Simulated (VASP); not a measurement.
# HfC (Fm-3m) in VASP: a series of runs

The runs below take HfC through elastic constants, with b88 exchange, pbe correlation, r2SCAN+D3(BJ).

All numbers are computed with VASP 6.6.1; they aren't measurements. Logs are shortened: lines on timing, memory, paths and dates and some standing lists are left out, and cuts for length are marked.

### Step 1. The cell of the first run

Symmetry: Fm-3m, No. 225, cubic system. Conventional cell: a = 4.872 Å, b = 4.872 Å, c = 4.872 Å, α = 90.00°, β = 90.00°, γ = 90.00°. Within 3.2 Å of Hf (site symmetry m-3m) lie 6 C at 2.44 Å. C (site symmetry m-3m) has 6 Hf at 2.44 Å within 3.2 Å.

### Step 2. Elastic constants, b88 exchange, pbe correlation (14.45 Å³/atom)

File INCAR:

```
PREC = Accurate ; ENCUT = 600
EDIFF = 1E-8 ; ISMEAR = -1
SIGMA = 0.025 ; LREAL = F
LASPH = T ; NELM = 120
ALGO = Normal ; ISIF = 3
LWAVE = F ; LCHARG = F
GGA = LIBXC ; LIBXC1 = GGA_X_B88
LIBXC2 = GGA_C_PBE ; NBANDS = 14
IBRION = 6 ; NFREE = 2
POTIM = 0.015 ; NSW = 1
GGA_COMPAT = F
```

File KPOINTS:

```
regular mesh
0
Gamma
  8 8 8
```

File POSCAR:

```
HfC
1.0
    0.0000000000      2.4358782100      2.4358782100
    2.4358782100      0.0000000000      2.4358782100
    2.4358782100      2.4358782100      0.0000000000
Hf C
1 1
Direct
    0.5000000000      0.5000000000      0.5000000000
    0.0000000000      0.0000000000      0.0000000000
```

Potentials or basis: VASP PAW PBE potentials, release 64 (Hf_pv, C).

Run with:

```
$ cat potpaw_PBE.64/Hf_pv/POTCAR potpaw_PBE.64/C/POTCAR > POTCAR
$ mpirun -np 1 vasp_std > vasp.out
```

OUTCAR:

```text
PREC = Accurate
   ENCUT = 600
   EDIFF = 1E-8
   ISMEAR = -1
   LREAL = F
   LASPH = T
   NELM = 120
   ISIF = 3
   GGA = LIBXC
   IBRION = 6
   NFREE = 2
   POTIM = 0.015
   NSW = 1

 ion  position               nearest neighbor table
   1  0.500  0.500  0.500-   2 2.44   2 2.44   2 2.44   2 2.44   2 2.44   2 2.44
   2  0.000  0.000  0.000-   1 2.44   1 2.44   1 2.44   1 2.44   1 2.44   1 2.44

  LATTYP: Found a face centered cubic cell.
 ALAT       =     4.8717564200

  Lattice vectors:

 A1 = (   0.0000000000,   2.4358782100,   2.4358782100)
 A2 = (   2.4358782100,   0.0000000000,   2.4358782100)
 A3 = (   2.4358782100,   2.4358782100,   0.0000000000)

Analysis of symmetry for initial positions (statically):
=====================================================================
 Subroutine PRICEL returns:
 Original cell was already a primitive cell.

 Routine SETGRP: Setting up the symmetry group for a
 face centered cubic supercell.

 Subroutine GETGRP returns: Found 48 space group operations
 (whereof 48 operations were pure point group operations)
 out of a pool of 48 trial point group operations.

The static configuration has the point symmetry O_h .

Analysis of symmetry for dynamics (positions and initial velocities):
=====================================================================
 Subroutine PRICEL returns:
 Original cell was already a primitive cell.

 Routine SETGRP: Setting up the symmetry group for a
 face centered cubic supercell.

 Subroutine GETGRP returns: Found 48 space group operations
 (whereof 48 operations were pure point group operations)
 out of a pool of 48 trial point group operations.

The dynamic configuration has the point symmetry O_h .

 Subroutine INISYM returns: Found 48 space group operations
 (whereof 48 operations are pure point group operations),
 and found     1 'primitive' translations

----------------------------------------------------------------------------------------

                                     Primitive cell

  volume of cell :      28.9066

  direct lattice vectors                    reciprocal lattice vectors
     0.000000000  2.435878210  2.435878210    -0.205264778  0.205264778  0.205264778
     2.435878210  0.000000000  2.435878210     0.205264778 -0.205264778  0.205264778
     2.435878210  2.435878210  0.000000000     0.205264778  0.205264778 -0.205264778

  length of vectors
     3.444852001  3.444852001  3.444852001     0.355529024  0.355529024  0.355529024

  position of ions in fractional coordinates (direct lattice)
     0.500000000  0.500000000  0.500000000
     0.000000000  0.000000000  0.000000000

  ion indices of the primitive-cell ions
   primitive index   ion index
                 1           1
                 2           2

----------------------------------------------------------------------------------------

 KPOINTS: regular mesh

Automatic generation of k-mesh.
 Grid dimensions read from file:
 generate k-points for:    8    8    8

 Generating k-lattice:

  Cartesian coordinates                     Fractional coordinates (reciprocal lattice)
    -0.025658097  0.025658097  0.025658097     0.125000000  0.000000000  0.000000000
     0.025658097 -0.025658097  0.025658097     0.000000000  0.125000000  0.000000000
     0.025658097  0.025658097 -0.025658097     0.000000000  0.000000000  0.125000000

  Length of vectors
     0.044441128  0.044441128  0.044441128

  Shift w.r.t. Gamma in fractional coordinates (k-lattice)
     0.000000000  0.000000000  0.000000000

 Subroutine IBZKPT returns following result:
 ===========================================

 Found     29 irreducible k-points:

 Following reciprocal coordinates:
            Coordinates               Weight
  0.000000  0.000000  0.000000      1.000000
  0.125000  0.000000  0.000000      8.000000
  0.250000  0.000000  0.000000      8.000000
  0.375000  0.000000  0.000000      8.000000
  0.500000  0.000000  0.000000      4.000000
  0.125000  0.125000  0.000000      6.000000
[... 16 lines left out ...]
  0.500000  0.250000  0.125000     48.000000
 -0.375000  0.250000  0.125000     24.000000
[... 35 lines left out ...]
   EFERMI_NEDOS =   21; number of points for ismear=-14 and -15
   IALGO  =     38    algorithm
   IMIX   =      4    mixing-type and parameters
     AMIX     =   0.40;   BMIX     =  1.00
     AMIX_MAG =   1.60;   BMIX_MAG =  1.00
  volume/ion in A,a.u.               =      14.45        97.54
  Fermi-wavevector in a.u.,A,eV,Ry     =   1.285638  2.429503 22.488585  1.652864
  Thomas-Fermi vector in A             =   2.417760
   LORBIT       =      0    0 simple, 1 ext, 2 COOP (PROOUT), +10 PAW based schemes
   GGA     = LIBXC    functional components
   LHFCALC =     F    Hartree Fock is set to
   AEXX    =    0.0000 exact exchange contribution
   IVDW    =     0    specifies the selected vdW correction
   LEPSILON=     F    determine dielectric tensor
   LRPA    =     F    only Hartree local field effects (RPA)
 finite differences with symmetry
 non-spin polarized calculation
  energy-cutoff  :      600.00
  volume of cell :       28.91
 maximum number of plane-waves:       982
   NGX = 13   NGY = 13   NGZ = 13

--------------------------------------- Ionic step        1  -------------------------------------------

 number of electron      14.0000001 magnetization

 Free energy of the ion-electron system (eV)
  ---------------------------------------------------
  ext. energy  EPLUGINS =         0.00000000
  ---------------------------------------------------
  free energy    TOTEN  =       -20.46571406 eV

  energy without entropy =      -20.46553187  energy(sigma->0) =      -20.46562297

------------------------ aborting loop because EDIFF is reached ----------------------------------------

  FORCE on cell =-STRESS in cart. coord.  units (eV):
  Direction    XX          YY          ZZ          XY          YZ          ZX
  --------------------------------------------------------------------------------------
  -------------------------------------------------------------------------------------
  Total       -4.6221857     -4.6221857     -4.6221857      0.0000000      0.0000000     -0.0000000
  in kB     -256.1894659   -256.1894659   -256.1894659      0.0000000      0.0000000     -0.0000000
  external PRESSURE =    -256.1894659 kB  Pullay stress =       0.0000000 kB
[... 89 lines left out ...]
  FREE ENERGIE OF THE ION-ELECTRON SYSTEM (eV)
  ---------------------------------------------------
  free  energy   TOTEN  =       -20.5294200026 eV

  energy  without entropy=      -20.5290401392  energy(sigma->0) =      -20.52923007

[... ionic steps 4 to 14 ...]

--------------------------------------- Ionic step       15  -------------------------------------------

 number of electron      14.0000000 magnetization

------------------------ aborting loop because EDIFF is reached ----------------------------------------
[... 67 lines left out ...]
--------------------------------------- Ionic step       17  -------------------------------------------

 number of electron      14.0000001 magnetization

 Free energy of the ion-electron system (eV)
  ---------------------------------------------------
  ext. energy  EPLUGINS =         0.00000000
  ---------------------------------------------------
  free energy    TOTEN  =       -20.46520006 eV

  energy without entropy =      -20.46500326  energy(sigma->0) =      -20.46510166

 E-fermi :   4.8060     XC(G=0): -11.6242

 val. band max:        4.7005564606   @ k =   0.5000   0.5000   0.0000
 cond. band min:       4.9077096855   @ k =   0.1250   0.1250   0.0000
 fundamental gap:      0.2071532248
 Fermi energy:         4.8060083458

 k-point     1 :       0.0000    0.0000    0.0000
  band No.  band energies     occupation
      1     -25.3976      2.00000
      2     -25.3976      2.00000
      3     -25.3975      2.00000
      4      -6.7132      2.00000
      5       5.8061      0.00000
      6       5.8061      0.00000
      7       5.8161      0.00000
      8       6.2027      0.00000
      9       6.2188      0.00000
     10       6.2188      0.00000
     11       7.8252      0.00000
     12       7.8321      0.00000
     13      10.1598      0.00000
     14      15.5520      0.00000
[... 377 lines left out ...]
      1     -25.7277      2.00000
      2     -25.5402      2.00000
      3     -25.4738      2.00000
      4      -4.0747      2.00000
      5       0.3697      2.00000
      6       2.3862      2.00000
      7       2.7316      2.00000
      8       8.3073      0.00000
      9       8.5462      0.00000
     10       9.9817      0.00000
     11      12.3365      0.00000
     12      12.9284      0.00000
     13      14.5388      0.00000
     14      16.2067      0.00000

 [... further k-points ...]
[... 5 lines left out ...]
  --------------------------------------------------------------------------------------
  -------------------------------------------------------------------------------------
  Total       -4.6152259     -4.6219012     -4.6219012      0.0000000      0.0000000      0.0000000
  in kB     -255.8037082   -256.1736932   -256.1736932      0.0000000      0.0000000      0.0000000
  external PRESSURE =    -256.0503649 kB  Pullay stress =       0.0000000 kB
[... 17 lines left out ...]
  FREE ENERGIE OF THE ION-ELECTRON SYSTEM (eV)
  ---------------------------------------------------
  free  energy   TOTEN  =       -20.4652000595 eV

  energy  without entropy=      -20.4650032617  energy(sigma->0) =      -20.46510166

 INTERNAL STRAIN TENSORS FROM STRAINED CELLS
 ============================================

 INTERNAL STRAIN TENSOR FOR ION    1 for displacements in x,y,z  (eV/Angst):
          X           Y           Z          XY          YZ          ZX
  --------------------------------------------------------------------------------
  x     0.00000     0.00000     0.00000     0.00000     0.00000     0.00000
  y     0.00000    -0.00000     0.00000    -0.00000     0.00000     0.00000
  z    -0.00000    -0.00000    -0.00000     0.00000     0.00000     0.00000

 INTERNAL STRAIN TENSORS FROM DISPLACED ATOMS
 ============================================

 INTERNAL STRAIN TENSOR FOR ION    1 for displacements in x,y,z  (eV/Angst):
          X           Y           Z          XY          YZ          ZX
  --------------------------------------------------------------------------------
  x     0.00000     0.00000     0.00000     0.00000     0.00000     0.00000
  y     0.00000     0.00000     0.00000     0.00000     0.00000     0.00000
  z     0.00000     0.00000     0.00000     0.00000     0.00000     0.00000

 INTERNAL STRAIN TENSOR FOR ION    2 for displacements in x,y,z  (eV/Angst):
          X           Y           Z          XY          YZ          ZX
  --------------------------------------------------------------------------------
  x     0.00000     0.00000     0.00000     0.00000     0.00000     0.00000
  y     0.00000     0.00000     0.00000     0.00000     0.00000     0.00000
  z     0.00000     0.00000     0.00000     0.00000     0.00000     0.00000

 Eigenvectors and eigenvalues of the dynamical matrix
 ----------------------------------------------------

   1 f  =    9.958255 THz    62.569559 2PiTHz  332.171618 cm-1    41.184013 meV
             X         Y         Z           dx          dy          dz
      2.435878  2.435878  2.435878    -0.059560   -0.244310    0.000000
      0.000000  0.000000  0.000000     0.229241    0.940326    0.000000
[... 21 lines left out ...]
   6 f/i=    0.003792 THz     0.023827 2PiTHz    0.126493 cm-1     0.015683 meV
             X         Y         Z           dx          dy          dz
      2.435878  2.435878  2.435878    -0.001560    0.047335   -0.966707
      0.000000  0.000000  0.000000    -0.000405    0.012298   -0.251164

--------------------------------------------------------------------------------------------------------

 ELASTIC MODULI CONTR FROM IONIC RELAXATION (kBar)
 Direction    XX          YY          ZZ          XY          YZ          ZX
 --------------------------------------------------------------------------------
 XX           0.0000      0.0000      0.0000      0.0000      0.0000      0.0000
 YY           0.0000      0.0000      0.0000      0.0000      0.0000      0.0000
 ZZ           0.0000      0.0000      0.0000      0.0000      0.0000      0.0000
 XY           0.0000      0.0000      0.0000      0.0000      0.0000      0.0000
 YZ           0.0000      0.0000      0.0000      0.0000      0.0000      0.0000
 ZX           0.0000      0.0000      0.0000      0.0000      0.0000      0.0000
 --------------------------------------------------------------------------------

 TOTAL ELASTIC MODULI (kBar)
 Direction    XX          YY          ZZ          XY          YZ          ZX
 --------------------------------------------------------------------------------
 XX        2841.5938    869.9439    869.9439     -0.0000      0.0000      0.0000
 YY         869.9439   2841.5938    869.9439      0.0000     -0.0000      0.0000
 ZZ         869.9439    869.9439   2841.5938      0.0000     -0.0000      0.0000
 XY          -0.0000      0.0000      0.0000   1556.7777      0.0000     -0.0000
 YZ           0.0000     -0.0000     -0.0000      0.0000   1556.7777      0.0000
 ZX           0.0000      0.0000      0.0000     -0.0000      0.0000   1556.7777
 --------------------------------------------------------------------------------
```

Run time: 7.6 min. Hardware: 1 thread of Intel Xeon Platinum 8375C at 2.90GHz (Ice Lake), shared host; peak memory 0.27 GiB.

What came out:

```yaml
Elastic_constants_C11_C12_C44: 259, 61, 156 GPa
Voigt_bulk_modulus: 127 GPa
Highest_phonon_frequency_at_Γ: 332 cm⁻¹
```

Phonon frequencies in cm⁻¹ (negative: imaginary):
```csv
q point,frequencies
"(0.000, 0.000, 0.000)",0 0 0 332 332 332
```

Elastic tensor in Voigt notation (GPa, in the Cartesian axes of the cell as first typed):
```
259  61  61   0   0   0
 61 259  61   0   0   0
 61  61 259   0   0   0
  0   0   0 156   0   0
  0   0   0   0 156   0
  0   0   0   0   0 156
```

Clamped-ion elastic tensor (GPa):
```
259  61  61   0   0   0
 61 259  61   0   0   0
 61  61 259   0   0   0
  0   0   0 156   0   0
  0   0   0   0 156   0
  0   0   0   0   0 156
```

On the elastic constants: the cell is under a tension of 25.6 GPa (a pressure of −25.6 GPa), the mean of the first three numbers on OUTCAR's first "in kB" line. By convention, VASP's IBRION = 6 tables give the curvature of the energy in logarithmic strain, while the moduli and stability follow from the slopes of stress against strain. In a stressed cell the two differ by the pressure in the nine constants of the upper-left block (C11, C12, …, C33). So 25.6 GPa was taken from those nine, and the others, such as C44, are unchanged. That makes C11 259 GPa in place of 284, and the Voigt bulk modulus 127 GPa in place of 153. The table in the OUTCAR excerpt is as VASP printed it.

Caveat: the cell is under stress, which shifts elastic constants; the PAW data sets were made with another functional, which shifts forces and pressure a little; spin-orbit coupling is left out, which moves the levels of the heavy elements.

### Step 3. Elastic constants, r2SCAN+D3(BJ)

This run uses another cell than the first one, of 12.57 Å³/atom.

File INCAR:

```
SYSTEM = HfC
PREC     = Accurate       ! precision mode
ENCUT    = 660            ! plane-wave cutoff, eV
EDIFF    = 1E-8           ! SCF threshold, eV
ISMEAR   = 0              ! smearing method
SIGMA    = 0.15           ! smearing width, eV
LREAL    = .FALSE.        ! projectors in reciprocal space
LASPH    = .TRUE.         ! aspherical terms in the spheres
NELM     = 120            ! most SCF steps
ALGO     = Normal         ! electronic algorithm
ISIF     = 3              ! what is computed and relaxed
LWAVE    = .FALSE.        ! write WAVECAR
LCHARG   = .FALSE.        ! write CHGCAR
METAGGA  = R2SCAN         ! meta-GGA
LMIXTAU  = .TRUE.       
IVDW     = 12             ! dispersion correction
VDW_S6   = 1.0          
VDW_S8   = 0.78981345   
VDW_A1   = 0.49484001   
VDW_A2   = 5.73083694   
NBANDS   = 14             ! bands
IBRION   = 6              ! ionic algorithm
NFREE    = 2            
POTIM    = 0.015          ! step
NSW      = 1              ! ionic steps
GGA_COMPAT= .FALSE.
```

File KPOINTS:

```
regular mesh
0
G
  7 7 7
  0 0 0
```

File POSCAR:

```
HfC
1.0
    0.0000000000      2.3250000000      2.3250000000
    2.3250000000      0.0000000000      2.3250000000
    2.3250000000      2.3250000000      0.0000000000
Hf C
1 1
Direct
    0.5000000000      0.5000000000      0.5000000000
    0.0000000000      0.0000000000      0.0000000000
```

Potentials or basis: VASP PAW PBE potentials, release 64 (Hf_pv, C).

Run with:

```
$ cat potpaw_PBE.64/Hf_pv/POTCAR potpaw_PBE.64/C/POTCAR > POTCAR
$ mpirun -np 1 vasp_std > vasp.out
```

Wall time 13 min (1 thread of Intel Xeon 6975P-C (Granite Rapids), shared host); peak memory 0.26 GiB.

It converged, with:

```yaml
Elastic_constants_C11_C12_C44: 482, 116, 181 GPa
Voigt_bulk_modulus: 238 GPa
Highest_phonon_frequency_at_Γ: 450 cm⁻¹
Dispersion_energy_per_atom: -0.170 eV
```

Phonon frequencies in cm⁻¹ (negative: imaginary):
| q point | frequencies |
| --- | --- |
| (0.000, 0.000, 0.000) | 0 0 0 450 450 450 |

Elastic tensor in Voigt notation (GPa, in the Cartesian axes of the cell as first typed):
```
482 116 116   0   0   0
116 482 116   0   0   0
116 116 482   0   0   0
  0   0   0 181   0   0
  0   0   0   0 181   0
  0   0   0   0   0 181
```

Clamped-ion elastic tensor (GPa):
```
482 116 116   0   0   0
116 482 116   0   0   0
116 116 482   0   0   0
  0   0   0 181   0   0
  0   0   0   0 181   0
  0   0   0   0   0 181
```

On the elastic constants: here the cell is under a tension of 4.8 GPa (a pressure of −4.8 GPa), so 4.8 GPa was taken from the nine constants of the upper-left block (C11, C12, …, C33). That makes C11 482 GPa in place of 487, and the Voigt bulk modulus 238 GPa in place of 243.

Caveat: the cell is under stress, which shifts elastic constants; the PAW data sets were made with another functional, which shifts forces and pressure a little; spin-orbit coupling is left out, which moves the levels of the heavy elements.
